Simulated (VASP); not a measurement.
Write the native input for VASP 6.6.1 that does the following.

| Property | Result |
| --- | --- |
| Task | single point |
| Functional | PBE |
| Dispersion | D3(BJ) |
| Potentials or basis | VASP PAW PBE potentials, release 64 (Ni_sv_GW) |
| Cutoff | 690 eV |
| k mesh | 12 × 12 × 7 |
| Occupations | fermi-dirac, width 0.05 eV |
| Spin | collinear spin, ferromagnetic start |
| Starting moments | [1.0, 1.0] μB |
| Dipole correction | no |
| Further INCAR settings | ALGO = Normal; EDIFF = 1e-06; NBANDS = 29 |

The structure of Ni lies in POSCAR:

```
Ni
1.0
    2.4601840167      0.0000000000      0.0000000000
   -1.2300920083      2.1305818564      0.0000000000
    0.0000000000      0.0000000000      4.0293262665
Ni
2
Direct
    0.6666666667      0.3333333333      0.7500000000
    0.3333333333      0.6666666667      0.2500000000
```

This isn't the form of Ni at room conditions, which is fcc.

The input as run:

INCAR

```
PREC = Accurate ; ENCUT = 690
EDIFF = 1E-6 ; ISMEAR = -1
SIGMA = 0.05 ; LREAL = F
LASPH = T ; NELM = 200
ALGO = Normal ; ISIF = 2
LWAVE = F ; LCHARG = T
ISPIN = 2 ; MAGMOM = 1 1
LORBIT = 11 ; LMAXMIX = 4
GGA = PE ; IVDW = 12
LELF = T ; LVHAR = T
NBANDS = 29 ; GGA_COMPAT = F
```

KPOINTS

```
Automatic mesh
0
Gamma
  12 12 7
```

Potentials or basis: VASP PAW PBE potentials, release 64 (Ni_sv_GW).

Command:

```console
$ cat potpaw_PBE.64/Ni_sv_GW/POTCAR > POTCAR
$ mpirun -np 1 vasp_std > vasp.out
```

It gave:

```
Pressure                                              : -1.1 GPa
Net moment                                            : 1.30 μB per cell
Site moments                                          : Ni +0.69 μB
Valence electrons inside the program's atomic spheres : Ni 16.37
Dispersion energy per atom                            : -0.477 eV
```

It took 2.4 min on 1 thread of Intel(R) Xeon(R) Platinum 8259CL CPU @ 2.50GHz (Skylake/Cascade Lake), with other jobs on the host, peak memory 0.26 GiB.
